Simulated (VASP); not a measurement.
Input of a VASP 6.6.1 run:

Contents of POSCAR:

```
Cu
1.0
    1.2184640000     -3.9763780000      0.0000000000
    1.2184640000      3.9763780000      0.0000000000
    0.0000000000      0.0000000000      2.4754960000
Cu
2
Direct
    0.1338670000      0.8661330000      0.2500000000
    0.8661330000      0.1338670000      0.7500000000
```

Contents of INCAR.step1:

```
SYSTEM = Cu
PREC = Accurate
ENCUT = 660
ISMEAR = 1
SIGMA = 0.3
LREAL = .False.
LASPH = .True.
NELM = 120
NBANDS = 18
GGA = PE
ALGO = Normal
EDIFF = 1E-5
LWAVE = .True.
LCHARG = .False.
GGA_COMPAT = .False.
```

INCAR.step2

```
SYSTEM = Cu
PREC = Accurate
ENCUT = 660
EDIFF = 1E-6
ISMEAR = 1
SIGMA = 0.3
LREAL = .False.
LASPH = .True.
NELM = 120
ALGO = Normal
ISIF = 2
LWAVE = .False.
LCHARG = .True.
METAGGA = R2SCAN
LMIXTAU = .True.
LELF = .True.
LVHAR = .True.
NBANDS = 18
ISTART = 1
GGA_COMPAT = .False.
```

Contents of KPOINTS:

```
regular mesh
0
Gamma
  13 13 12
  0 0 0
```

Potentials or basis: VASP PAW PBE potentials, release 64 (Cu).

The run is started by

```console
$ cat potpaw_PBE.64/Cu/POTCAR > POTCAR
$ cp INCAR.step1 INCAR
$ mpirun -np 1 vasp_std > vasp.out
$ cp INCAR.step2 INCAR
$ mpirun -np 1 vasp_std > vasp.out
```

Question: Predict the band gap on the k mesh.

Answer: Zero (bands 11 and 12 overlap by 5.96 eV).

Question: Predict the pressure.

Answer: 0.9 GPa.

Stress tensor (GPa, compression positive):
```
0.90 0.00 0.00
0.00 0.57 0.00
0.00 0.00 1.09
```

Caveat: the PAW data sets were made with another functional, which shifts forces and pressure a little.

Time and hardware: the r2SCAN single point behind this (2 atoms in its input) took 21 min (wall time) on one MPI rank of virtual AMD Turin. The host was shared with other jobs.
